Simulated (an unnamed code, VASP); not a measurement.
# One calculation of TiW4, two programs

```xyz
10
Lattice="2.8807 0.0000 0.0000 -1.4404 2.4948 0.0000 0.0000 0.0000 23.2592" Properties=species:S:1:pos:R:3 pbc="T T T"
Ti    0.0000    1.6632   17.4444
Ti    1.4404    0.8316    5.8148
W     0.0000    1.6632   22.0962
W     0.0000    1.6632    3.4889
W     0.0000    1.6632    8.1407
W     0.0000    1.6632   12.7926
W     1.4404    0.8316    1.1630
W     1.4404    0.8316   10.4666
W     1.4404    0.8316   15.1185
W     1.4404    0.8316   19.7703
```

Alike in both runs: task single point; functional PBE; k mesh 6 × 6 × 1; occupations gaussian, width 0.1 eV; no spin polarisation.

```csv
,VASP,unnamed code
version,VASP 6.6.1,unnamed code
potentials or method,"VASP PAW PBE potentials, release 64 (Ti_sv, W_sv)","scalar-relativistic, plane waves, PAW"
plane-wave cutoff (eV),520,420
valence electrons in the cell,136,136
```

VASP gave:

```
gap on the k mesh at the Fermi level (eV)                     : none
pressure (GPa)                                                : -2.4
traceless stress, the component that is largest in VASP (GPa) : 8.12
rms of the force components (eV/Å)                            : 0.094
```

Q: Which values does the unnamed code return?

A: gap on the k mesh at the Fermi level (eV): none; pressure (GPa): -2.6; traceless stress, the component that is largest in VASP (GPa): 8.02; rms of the force components (eV/Å): 0.083.

Atom by atom the forces differ by 0.011 eV/Å (rms over components). A gap of «none» marks a metal or a gap that the smearing closes.

The k mesh is coarse, so the values compare programs but aren't converged. Spin-orbit coupling is off throughout.

Run times:

|  | VASP | unnamed code |
| --- | --- | --- |
| wall time | not given | 5.5 s |
| run on | 1 core | 1 thread |
| processor | Intel Xeon Platinum 8259CL (Skylake/Cascade Lake) | Arm Neoverse V1 |
| launch command | `mpirun -np 1 vasp_std > vasp.out` | `dft run input.yaml --threads 1 --pin off --max-ram 2560MiB --backend cpu --events-out ev --progress --plain --runs-dir out` |

Each time is that of a single run on a shared host, so it is rough. A time includes anything else that the run computed. The unnamed code was a development build.
